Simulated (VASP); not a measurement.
## MnF2: single point with LDA+U

The system is MnF2.

```
Mn F
1.0
     4.87340    0.00000    0.00000
     0.00000    4.87340    0.00000
     0.00000    0.00000    3.30990
Mn F
2 4
Direct
  0.00000 0.00000 0.00000
  0.50000 0.50000 0.50000
  0.30500 0.30500 0.00000
  0.19500 0.80500 0.50000
  0.69500 0.69500 0.00000
  0.80500 0.19500 0.50000
```

```yaml
Program: VASP 6.6.1
Task: single point
Functional: LDA
Potentials_or_basis: VASP PAW LDA potentials, release 64 (Mn_pv, F)
Cutoff: 520 eV
k_mesh: 4 × 4 × 6
Occupations: gaussian, width 0.05 eV
Spin: collinear spin, antiferromagnetic start
Starting_moments: "[4.2, -4.2, -0.02, 0.02, -0.02, 0.02] μB"
Hubbard_terms: Mn d U = 4.0 eV
Dipole_correction: no
Further_INCAR_settings: ALGO = Normal; EDIFF = 1e-06; NBANDS = 40
```

The pressure is -4.9 GPa, the largest force is 0.021 eV/Å and the band gap on the k mesh is 3.15 eV (least direct gap 3.20 eV). The net moment is 0.00 μB per cell. The site moments are Mn +4.64, -4.64; F -0.02, +0.02 (each value once) μB and the valence electrons inside the program's atomic spheres are Mn 11.28; F 6.07.

Forces in eV/Å, atoms in the order of the input:
```
Mn   0.000  0.000  0.000
Mn   0.000  0.000  0.000
F    0.015  0.015  0.000
F   -0.015  0.015  0.000
F   -0.015 -0.015  0.000
F    0.015 -0.015  0.000
```

Stress tensor (GPa, compression positive):
```
-4.48  0.00  0.00
 0.00 -4.48  0.00
 0.00  0.00 -5.62
```

Levels at points of the mesh, in eV from the valence-band top:
Spin up:
```tsv
k point	band 24	band 25	band 26	band 27	band 28	band 29	band 30	band 31
(0.00, 0.00, 0.00)	-1.71	-1.43	-0.46	-0.04	3.15	5.00	5.62	5.66
(0.50, 0.00, 0.00)	-1.65	-1.37	-0.14	0.00	4.93	5.31	5.59	5.61
(0.50, 0.50, 0.00)	-1.70	-1.22	-0.73	-0.05	5.00	5.43	5.63	5.65
(0.00, 0.00, 0.50)	-1.55	-1.18	-0.70	-0.44	5.34	5.35	5.43	6.21
(0.50, 0.00, 0.50)	-1.68	-1.35	-0.80	-0.08	5.32	5.34	5.63	6.13
(0.50, 0.50, 0.50)	-1.67	-1.38	-0.72	-0.19	5.35	5.36	5.65	6.07
```
Spin down:
| k point | band 24 | band 25 | band 26 | band 27 | band 28 | band 29 | band 30 | band 31 |
| --- | --- | --- | --- | --- | --- | --- | --- | --- |
| (0.00, 0.00, 0.00) | -1.71 | -1.43 | -0.46 | -0.04 | 3.15 | 5.00 | 5.62 | 5.66 |
| (0.50, 0.00, 0.00) | -1.65 | -1.37 | -0.14 | 0.00 | 4.93 | 5.31 | 5.59 | 5.61 |
| (0.50, 0.50, 0.00) | -1.70 | -1.22 | -0.73 | -0.05 | 5.00 | 5.43 | 5.63 | 5.65 |
| (0.00, 0.00, 0.50) | -1.55 | -1.18 | -0.70 | -0.44 | 5.34 | 5.35 | 5.43 | 6.21 |
| (0.50, 0.00, 0.50) | -1.68 | -1.35 | -0.80 | -0.08 | 5.32 | 5.34 | 5.63 | 6.13 |
| (0.50, 0.50, 0.50) | -1.67 | -1.38 | -0.72 | -0.19 | 5.35 | 5.36 | 5.65 | 6.07 |

Eigenvalues of the final occupation matrices:
```csv
site,spin,trace,eigenvalues
site 1 d,1,4.80,0.94 0.95 0.95 0.98 0.98
site 1 d,2,0.18,0.01 0.02 0.02 0.06 0.07
site 2 d,1,0.18,0.01 0.02 0.02 0.06 0.07
site 2 d,2,4.80,0.94 0.95 0.95 0.98 0.98
```

Run time: 73 s on 1 thread of Intel Xeon 8481C, with other jobs on the host, peak memory 0.23 GiB.

Caveat: the cell stands under tension. The state reached can hang on the start; a lower one may exist.
